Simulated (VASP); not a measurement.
Set up this calculation in VASP 6.6.1, as the native input.

```
Task                   : relaxation of cell and atoms
Functional             : PBE
Potentials or basis    : VASP PAW PBE potentials, release 64 (Ti_sv, Te)
Cutoff                 : 500 eV
k mesh                 : 8 × 8 × 4
Occupations            : fermi-dirac, width 0.05 eV
Spin                   : no spin polarisation
Target pressure        : 20 GPa
Dipole correction      : no
Further INCAR settings : ALGO = Normal; EDIFF = 1e-07; IBRION = 2; EDIFFG = -0.01; NSW = 80; ISIF = 3
```

The structure of TiTe2 lies in POSCAR:

```
TiTe2
1.0
    3.7770000000      0.0000000000      0.0000000000
   -1.8885000000      3.2709800000      0.0000000000
    0.0000000000      0.0000000000      6.4980000000
Ti Te
1 2
Direct
    0.0000000000      0.0000000000      0.0000000000
    0.6666666667      0.3333333333      0.2628000000
    0.3333333333      0.6666666667      0.7372000000
```

The input as run:

INCAR

```
ALGO = Normal
EDIFF = 1E-7
EDIFFG = -0.01
ENCUT = 500
GGA = PE
GGA_COMPAT = F
IBRION = 2
ISIF = 3
ISMEAR = -1
LASPH = T
LCHARG = F
LREAL = F
LWAVE = F
NELM = 120
NELMIN = 4
NSW = 80
PREC = Accurate
PSTRESS = 200.0
SIGMA = 0.05
```

KPOINTS

```
k-points
0
Gamma
  8 8 4
```

Potentials or basis: VASP PAW PBE potentials, release 64 (Ti_sv, Te).

Command:

```console
$ cat potpaw_PBE.64/Ti_sv/POTCAR potpaw_PBE.64/Te/POTCAR > POTCAR
$ mpirun -np 1 vasp_std > vasp.out
```

It gave:

```
Relaxed volume                                             : 20.62 Å³/atom
Relaxed cell                                               : a = 3.455 Å, b = 3.455 Å, c = 5.982 Å, α = 90.00°, β = 90.00°, γ = 120.00°
Space group after relaxing (to 0.1 Å)                      : P-3m1 (No. 164)
Energy change on relaxing (the run minimises the enthalpy) : +308.6 meV/atom
Ionic steps                                                : 11
Pressure after relaxing                                    : 20.0 GPa
Largest force after relaxing                               : 0.003 eV/Å
Band gap on the k mesh                                     : zero (bands 12 and 13 overlap by 1.00 eV)
```

Caveat: the cell is relaxed towards a set pressure, so the run minimises the enthalpy, not the energy; the volume moved by over 15 % at a fixed basis, so the end points are rough; spin-orbit coupling is left out, which moves the levels of the heavy elements.

It took 7.8 min on 1 thread of Intel(R) Xeon(R) Processor (Emerald Rapids), with other jobs on the host, peak memory 0.23 GiB.
